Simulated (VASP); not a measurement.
## Ni: single point with revPBE

Ni:

```
Ni
1.0
     2.50117    0.00000    0.00000
     0.00000    2.50117    0.00000
     0.00000    0.00000    3.53558
Ni
2
Direct
  0.00000 0.00000 0.00000
  0.50000 0.50000 0.50000
```

| Property | Result |
| --- | --- |
| Program | VASP 6.6.1 |
| Task | single point |
| Functional | revPBE |
| Potentials or basis | VASP PAW PBE potentials, release 64 (Ni) |
| Cutoff | 520 eV |
| k mesh | 20 × 20 × 15 |
| Occupations | fermi-dirac, width 0.05 eV |
| Spin | collinear spin |
| Starting moments | [0.135, -0.135] μB |
| Dipole correction | no |
| Further INCAR settings | ALGO = Normal; EDIFF = 1e-07; NBANDS = 21 |

| Property | Result |
| --- | --- |
| Pressure | 0.2 GPa |
| Band gap on the k mesh | zero (filled and empty bands overlap) |
| Net moment | 0.00 μB per cell |
| Site moments | Ni +0.13, -0.13 μB |
| Valence electrons inside the program's atomic spheres | Ni 9.28 |

Levels at points of the mesh, in eV from the Fermi level:
Spin up:
| k point | band 8 | band 9 | band 10 | band 11 | band 12 | band 13 |
| --- | --- | --- | --- | --- | --- | --- |
| (0.00, 0.00, 0.00) | -0.73 | -0.03 | 0.16 | 0.16 | 2.62 | 9.40 |
| (0.50, 0.00, 0.00) | -1.14 | -0.81 | -0.71 | 1.32 | 1.51 | 11.67 |
| (0.50, 0.50, 0.00) | 0.16 | 0.16 | 0.31 | 2.61 | 2.61 | 9.38 |
Spin down:
```tsv
k point	band 7	band 8	band 9	band 10	band 11	band 12	band 13	band 14
(0.00, 0.00, 0.00)	-0.74	-0.73	-0.03	0.16	0.16	2.62	9.40	14.88
(0.50, 0.00, 0.00)	-1.21	-1.14	-0.81	-0.71	1.32	1.51	11.67	11.68
(0.50, 0.50, 0.00)	0.02	0.16	0.16	0.31	2.61	2.61	9.38	9.40
```

Wall time 9.9 min on 1 thread of Intel Xeon 8481C, on a shared host, peak memory 0.42 GiB.

Caveat: the PAW data sets were made with another functional, which shifts forces and pressure a little.
